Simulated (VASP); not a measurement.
## Al2Cu: single point with PBEsol

The system is Al2Cu.

```
Al Cu
1.0
     6.02949    0.67908   -0.36096
     0.69494    4.62963   -0.48537
    -0.22820   -0.40121    4.71678
Al Cu
6 3
Direct
  0.42851 0.57815 0.60326
  0.18862 0.14874 0.53908
  0.64647 0.05093 0.75066
  0.53079 0.80797 0.17151
  0.97065 0.67596 0.39167
  0.08634 0.91893 0.97083
  0.30856 0.36344 0.07117
  0.85854 0.48627 0.84428
  0.75858 0.24063 0.29806
```

- Program: VASP 6.6.1
- Task: single point
- Functional: PBEsol
- Potentials or basis: VASP PAW PBE potentials, release 64 (Al, Cu)
- Cutoff: 520 eV
- k mesh: 4 × 5 × 5
- Occupations: gaussian, width 0.1 eV
- Spin: no spin polarisation

```
Pressure               : 0.3 GPa
Largest force          : 0.016 eV/Å
Band gap on the k mesh : zero (an odd number of electrons rules out a gap without spin polarisation)
```

Forces in eV/Å, atoms in the order of the input:
```
Al   0.001  0.008  0.010
Al  -0.001 -0.007 -0.010
Al   0.007 -0.013 -0.006
Al   0.008  0.002  0.009
Al  -0.007  0.013  0.006
Al  -0.008 -0.001 -0.009
Cu   0.000 -0.001  0.000
Cu   0.002  0.000  0.001
Cu  -0.002  0.000 -0.001
```

Stress tensor (GPa, compression positive):
```
 0.25 -0.13  0.00
-0.13  0.31  0.03
 0.00  0.03  0.46
```

Levels at points of the mesh, in eV from the Fermi level:
```
           k point  band 24  band 25  band 26  band 27  band 28  band 29
(0.00, 0.00, 0.00)    -1.44    -0.41     0.03     0.34     0.35     1.65
(0.50, 0.00, 0.00)    -1.19    -1.04    -0.55    -0.24     0.36     0.82
```

It took 3.3 min on 1 thread of AMD EPYC 9R45 96-Core Processor (Zen 5), with other jobs on the host, peak memory 0.31 GiB.

Caveat: the PAW data sets were made with another functional, which shifts forces and pressure a little.
